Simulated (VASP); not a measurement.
# C (R-3m) in VASP: further runs

C is run at these levels: PBE; tasks: single point, relaxation of the atoms.

All numbers are computed with VASP 6.6.1; they aren't measurements. Logs are shortened: lines on timing, memory, paths and dates and some standing lists are left out, and cuts for length are marked.

## 1. The cell of the first run

The structure is trigonal, space group R-3m (No. 166). Conventional cell: a = 2.551 Å, b = 2.551 Å, c = 6.149 Å, α = 90.00°, β = 90.00°, γ = 120.00°. Within 2.1 Å of C (site symmetry 3m) lie 4 C at 1.54 to 1.56 Å.

## 2. Single point, PBE (strained cell)

INCAR

```
SYSTEM = C
PREC = Accurate
ENCUT = 600
EDIFF = 1E-6
ISMEAR = 0
SIGMA = 0.02
LREAL = .FALSE.
LASPH = .TRUE.
NELM = 120
ALGO = Normal
ISIF = 2
LWAVE = .FALSE.
LCHARG = .FALSE.
GGA = PE
NBANDS = 11
GGA_COMPAT = .FALSE.
```

KPOINTS

```
regular mesh
0
G
  9 9 9
  0 0 0
```

POSCAR

```
C
1.0
   -0.0190485653      1.7846124615      1.7846124615
    1.7846124615     -0.0190485653      1.7846124615
    1.7846124615      1.7846124615     -0.0190485653
C
2
Direct
   -0.0001100501     -0.0001100501     -0.0001100501
    0.2501100501      0.2501100501      0.2501100501
```

Potentials or basis: VASP PAW PBE potentials, release 64 (C).

Launch:

```bash
$ cat potpaw_PBE.64/C/POTCAR > POTCAR
$ mpirun -np 1 vasp_std > vasp.out
```

OUTCAR:

```text
SYSTEM = C
   PREC = Accurate
   ENCUT = 600
   EDIFF = 1E-6
   ISMEAR = 0
   LREAL = .FALSE.
   LASPH = .TRUE.
   NELM = 120
   ISIF = 2
   GGA = PE

 ion  position               nearest neighbor table
   1  1.000  1.000  1.000-   2 1.54   2 1.56   2 1.56   2 1.56
   2  0.250  0.250  0.250-   1 1.54   1 1.56   1 1.56   1 1.56

  LATTYP: Found a trigonal (rhomboedric) cell.
 ALAT       =     2.5238950302
 COS(alpha) =     0.4892983447

  Lattice vectors:

 A1 = (  -0.0190485653,   1.7846124615,   1.7846124615)
 A2 = (   1.7846124615,  -0.0190485653,   1.7846124615)
 A3 = (   1.7846124615,   1.7846124615,  -0.0190485653)

Analysis of symmetry for initial positions (statically):
=====================================================================
 Subroutine PRICEL returns:
 Original cell was already a primitive cell.

 Routine SETGRP: Setting up the symmetry group for a
 trigonal (rhombohedral) supercell.

 Subroutine GETGRP returns: Found 12 space group operations
 (whereof  6 operations were pure point group operations)
 out of a pool of 12 trial point group operations.

The static configuration has the point symmetry C_3v.
 The point group associated with its full space group is D_3d.

Analysis of symmetry for dynamics (positions and initial velocities):
=====================================================================
 Subroutine PRICEL returns:
 Original cell was already a primitive cell.

 Routine SETGRP: Setting up the symmetry group for a
 trigonal (rhombohedral) supercell.

 Subroutine GETGRP returns: Found 12 space group operations
 (whereof  6 operations were pure point group operations)
 out of a pool of 12 trial point group operations.

The dynamic configuration has the point symmetry C_3v.
 The point group associated with its full space group is D_3d.

 Subroutine INISYM returns: Found 12 space group operations
 (whereof  6 operations are pure point group operations),
 and found     1 'primitive' translations

----------------------------------------------------------------------------------------

                                     Primitive cell

  volume of cell :      11.5494

  direct lattice vectors                    reciprocal lattice vectors
    -0.019048565  1.784612462  1.784612462    -0.275726552  0.278701350  0.278701350
     1.784612462 -0.019048565  1.784612462     0.278701350 -0.275726552  0.278701350
     1.784612462  1.784612462 -0.019048565     0.278701350  0.278701350 -0.275726552

  length of vectors
     2.523895030  2.523895030  2.523895030     0.481013531  0.481013531  0.481013531

  position of ions in fractional coordinates (direct lattice)
     0.999889950  0.999889950  0.999889950
     0.250110050  0.250110050  0.250110050

  ion indices of the primitive-cell ions
   primitive index   ion index
                 1           1
                 2           2

----------------------------------------------------------------------------------------

 KPOINTS: regular mesh

Automatic generation of k-mesh.
 Grid dimensions read from file:
 generate k-points for:    9    9    9

 Generating k-lattice:

  Cartesian coordinates                     Fractional coordinates (reciprocal lattice)
    -0.030636284  0.030966817  0.030966817     0.111111111  0.000000000  0.000000000
     0.030966817 -0.030636284  0.030966817     0.000000000  0.111111111  0.000000000
     0.030966817  0.030966817 -0.030636284     0.000000000  0.000000000  0.111111111

  Length of vectors
     0.053445948  0.053445948  0.053445948

  Shift w.r.t. Gamma in fractional coordinates (k-lattice)
     0.000000000  0.000000000  0.000000000

 Subroutine IBZKPT returns following result:
 ===========================================

 Found     85 irreducible k-points:

 Following reciprocal coordinates:
            Coordinates               Weight
  0.000000  0.000000  0.000000      1.000000
  0.111111  0.000000  0.000000      6.000000
  0.222222  0.000000  0.000000      6.000000
  0.333333  0.000000 -0.000000      6.000000
  0.444444  0.000000  0.000000      6.000000
  0.111111  0.111111 -0.000000      6.000000
[... 16 lines left out ...]
 -0.333333  0.333333  0.000000      6.000000
  0.444444  0.444444 -0.000000      6.000000
 [... further k-points ...]
   k-points           NKPTS =     85   k-points in BZ     NKDIM =     85   number of bands    NBANDS=     11
   number of dos      NEDOS =    301   number of ions     NIONS =      2
   total plane-waves  NPLWV =   8000
   dimension x,y,z NGX =    20 NGY =   20 NGZ =   20
   dimension x,y,z NGXF=    40 NGYF=   40 NGZF=   40
   ions per type =               2
   NGX,Y,Z   is equivalent  to a cutoff of  13.17, 13.17, 13.17 a.u.
   NGXF,Y,Z  is equivalent  to a cutoff of  26.35, 26.35, 26.35 a.u.
 SYSTEM =  C
   PREC   = accura    normal or accurate (medium, high low for compatibility)
   ISTART =      0    job   : 0-new  1-cont  2-samecut
   ICHARG =      2    charge: 1-file 2-atom 10-const
   ISPIN  =      1    spin polarized calculation?
   LNONCOLLINEAR =      F non collinear calculations
   LSORBIT =      F    spin-orbit coupling
   LASPH  =      T    aspherical Exc in radial PAW
   ENCUT  =  600.0 eV  44.10 Ry    6.64 a.u.   5.04  5.04  5.04*2*pi/ulx,y,z
   NELM   =    120;   NELMIN=  2; NELMDL= -5     # of ELM steps
   EDIFF  = 0.1E-05   stopping-criterion for ELM
   LREAL  =      F    real-space projection
   EDIFFG = 0.1E-04   stopping-criterion for IOM
   NSW    =      0    number of steps for IOM
   IBRION =     -1    ionic relax: 0-MD 1-quasi-New 2-CG
   NFREE  =      0    steps in history (QN), initial steepest desc. (CG)
   ISIF   =      2    stress and relaxation
   ISYM   =      2    0-nonsym 1-usesym 2-fastsym
   POTIM  = 0.5000    time-step for ionic-motion
   TEBEG  =    0.0;   TEEND  =   0.0 temperature during run
   PSTRESS=    0.0 pullay stress
   NELECT =       8.0000    total number of electrons
   NUPDOWN=      -1.0000    fix difference up-down
   EMIN   =  10.00;   EMAX   =-10.00  energy-range for DOS
   EFERMI =   0.00;   METHOD = LEGACY
   ISMEAR =     0;   SIGMA  =   0.02  broadening in eV -4-tet -1-fermi 0-gaus
   EFERMI_NEDOS =   21; number of points for ismear=-14 and -15
   IALGO  =     38    algorithm
   IMIX   =      4    mixing-type and parameters
     AMIX     =   0.40;   BMIX     =  1.00
     AMIX_MAG =   1.60;   BMIX_MAG =  1.00
  volume/ion in A,a.u.               =       5.77        38.97
  Fermi-wavevector in a.u.,A,eV,Ry     =   1.448499  2.737266 28.547060  2.098150
  Thomas-Fermi vector in A             =   2.566333
   LORBIT       =      0    0 simple, 1 ext, 2 COOP (PROOUT), +10 PAW based schemes
   GGA     = PE    functional components
   LHFCALC =     F    Hartree Fock is set to
   AEXX    =    0.0000 exact exchange contribution
   IVDW    =     0    specifies the selected vdW correction
   LEPSILON=     F    determine dielectric tensor
   LRPA    =     F    only Hartree local field effects (RPA)
 non-spin polarized calculation
 Gauss-broadening in eV      SIGMA  =   0.02
  energy-cutoff  :      600.00
  volume of cell :       11.55
 maximum number of plane-waves:       394
   NGX = 11   NGY = 11   NGZ = 11

 number of electron       8.0000000 magnetization

 Free energy of the ion-electron system (eV)
  ---------------------------------------------------
  ext. energy  EPLUGINS =         0.00000000
  ---------------------------------------------------
  free energy    TOTEN  =       -18.18127817 eV

  energy without entropy =      -18.18127817  energy(sigma->0) =      -18.18127817

 E-fermi :   9.5852     XC(G=0): -13.1606

 val. band max:        9.4877928380   @ k =   0.0000   0.0000   0.0000
 cond. band min:      13.5757235002   @ k =   0.3333   0.3333  -0.0000
 fundamental gap:      4.0879306622
 Fermi energy:         9.5852405491

 k-point     1 :       0.0000    0.0000    0.0000
  band No.  band energies     occupation
      1     -11.7673      2.00000
      2       9.4599      2.00000
      3       9.4599      2.00000
      4       9.4878      2.00000
      5      14.8629      0.00000
      6      14.8629      0.00000
      7      15.2905      0.00000
      8      22.4164      0.00000
      9      28.5432      0.00000
     10      35.8147      0.00000
     11      35.8147      0.00000

 k-point     2 :       0.1111    0.0000    0.0000
  band No.  band energies     occupation
      1     -11.4324      2.00000
      2       7.4587      2.00000
      3       8.9464      2.00000
      4       8.9734      2.00000
      5      15.5484      0.00000
      6      15.8270      0.00000
      7      16.1320      0.00000
      8      22.7181      0.00000
      9      29.0632      0.00000
     10      33.0109      0.00000
     11      33.2496      0.00000

 k-point     3 :       0.2222    0.0000    0.0000
  band No.  band energies     occupation
      1     -10.4366      2.00000
      2       3.8456      2.00000
      3       8.0070      2.00000
      4       8.0204      2.00000
      5      16.7723      0.00000
      6      17.0162      0.00000
      7      17.4069      0.00000
      8      23.5489      0.00000
      9      29.8443      0.00000
     10      31.5919      0.00000
     11      31.9965      0.00000
[... 267 lines left out ...]
 k-point    23 :      -0.3333    0.3333    0.0000
  band No.  band energies     occupation
      1      -4.5557      2.00000
      2      -1.3116      2.00000
      3       0.2467      2.00000
      4       4.9472      2.00000
      5      15.9347      0.00000
      6      22.2028      0.00000
      7      22.5123      0.00000
      8      24.3303      0.00000
      9      26.2744      0.00000
     10      33.1502      0.00000
     11      33.9167      0.00000

 k-point    24 :       0.4444    0.4444   -0.0000
  band No.  band energies     occupation
      1      -4.8646      2.00000
      2      -1.3676      2.00000
      3       3.2817      2.00000
      4       3.5017      2.00000
      5      13.7358      0.00000
      6      14.9153      0.00000
      7      25.6096      0.00000
      8      25.6512      0.00000
      9      31.8547      0.00000
     10      32.6824      0.00000
     11      41.9414      0.00000

 [... further k-points ...]

------------------------ aborting loop because EDIFF is reached ----------------------------------------

  FORCE on cell =-STRESS in cart. coord.  units (eV):
  Direction    XX          YY          ZZ          XY          YZ          ZX
  --------------------------------------------------------------------------------------
  -------------------------------------------------------------------------------------
  Total       -0.4164185     -0.4164185     -0.4164185      0.4189946      0.4189946      0.4189946
  in kB      -57.7671324    -57.7671324    -57.7671324     58.1244956     58.1244956     58.1244956
  external PRESSURE =     -57.7671324 kB  Pullay stress =       0.0000000 kB

 VOLUME and BASIS-vectors are now :
 -----------------------------------------------------------------------------
  energy-cutoff  :      600.00
  volume of cell :       11.55
      direct lattice vectors                 reciprocal lattice vectors
    -0.019048565  1.784612462  1.784612462    -0.275726552  0.278701350  0.278701350
     1.784612462 -0.019048565  1.784612462     0.278701350 -0.275726552  0.278701350
     1.784612462  1.784612462 -0.019048565     0.278701350  0.278701350 -0.275726552

 POSITION                                       TOTAL-FORCE (eV/Angst)
 -----------------------------------------------------------------------------------
      3.54979      3.54979      3.54979        -0.002945     -0.002945     -0.002945
      0.88793      0.88793      0.88793         0.002945      0.002945      0.002945
 -----------------------------------------------------------------------------------
    total drift:                                0.000000      0.000000      0.000000

  FREE ENERGIE OF THE ION-ELECTRON SYSTEM (eV)
  ---------------------------------------------------
  free  energy   TOTEN  =       -18.1812781711 eV

  energy  without entropy=      -18.1812781711  energy(sigma->0) =      -18.18127817
```

Run time: 8.9 s. Hardware: 1 thread of Intel Xeon 8481C, shared host; peak memory 0.12 GiB.

Results:

| Property | Result |
| --- | --- |
| Free energy | -18.1813 eV |
| Pressure | -5.8 GPa |
| Largest force | 0.005 eV/Å |
| Band gap on the k mesh | 4.09 eV (least direct gap 5.38 eV) |

Forces on the atoms (eV/Å):
```
C   -0.003 -0.003 -0.003
C    0.003  0.003  0.003
```

Caveat: the cell differs from its parent crystal (strained cell); the cell stands under tension. A k mesh can miss the band edges.

[end of part 1 of 2]
